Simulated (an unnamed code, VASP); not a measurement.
**Two plane-wave programs on Ti14CuN16**

```
Cu Ti N
1.0
    -4.24659    4.24659    4.24659
     4.24659   -4.24659    4.24659
     4.24659    4.24659   -4.24659
Cu Ti N
1 14 16
Direct
  0.04699 0.09446 0.04773
  0.99507 0.25083 0.75230
  0.00783 0.50041 0.49295
  0.00371 0.74408 0.24660
  0.23999 0.99331 0.75367
  0.25551 0.25080 0.49965
  0.24592 0.74408 0.00433
  0.49054 0.98140 0.49124
  0.49890 0.25081 0.25610
  0.49230 0.50044 0.00851
  0.49785 0.74409 0.74077
  0.75301 0.99322 0.24060
  0.75151 0.25080 0.99566
  0.75528 0.51090 0.75599
  0.74014 0.74407 0.49855
  0.99859 0.99747 0.49926
  0.98647 0.25078 0.26470
  0.99359 0.49578 0.99426
  0.99625 0.73616 0.74029
  0.25059 0.99431 0.25126
  0.26397 0.25073 0.98715
  0.24749 0.49526 0.74815
  0.25064 0.75727 0.50703
  0.49858 0.99746 0.99926
  0.49968 0.24679 0.74747
  0.50189 0.49579 0.50255
  0.50640 0.75734 0.25133
  0.74344 0.99431 0.74411
  0.74681 0.24680 0.50035
  0.74749 0.49527 0.24817
  0.73964 0.73623 0.99696
```

Alike in both runs: task single point; functional PBEsol; k mesh 3 × 3 × 3; occupations methfessel-paxton of order 1, width 0.1 eV; no spin polarisation.

|  | VASP | unnamed code |
| --- | --- | --- |
| version | VASP 6.6.1 | unnamed code |
| potentials or method | VASP PAW PBE potentials, release 64 (Cu, Ti_sv, N), cutoff 520 eV | plane-wave PAW DFT |
| valence electrons in the cell | 259 | 267 |

```csv
,VASP,unnamed code,unnamed code less VASP
rms of the force components (eV/Å),0.023,0.028,+0.0052
```

VASP's potentials were made for PBE, not for PBEsol, and the unnamed code warns of the same on its side. Atom by atom the forces differ by 0.007 eV/Å (rms over components). VASP's potentials hold 259 valence electrons a cell and the unnamed code's 267, so a difference there can come from the potentials and not from the codes.

Time and hardware:

|  | VASP | unnamed code |
| --- | --- | --- |
| wall time | not given | 8.6 s |
| run on | 1 core | 8 threads |
| processor | Intel Xeon 8259CL | Intel Xeon 6975P-C (Granite Rapids) |
| launch command | `mpirun -np 1 vasp_std > vasp.out` | `dft run input.yaml --threads 8 --pin off --max-ram 18841MiB --backend cpu --events-out ev --progress --plain --runs-dir out` |

Each time is that of a single run on a shared host, so it is rough. A time includes anything else that the run computed. The unnamed code was a development build. These times show the scale of the cost.
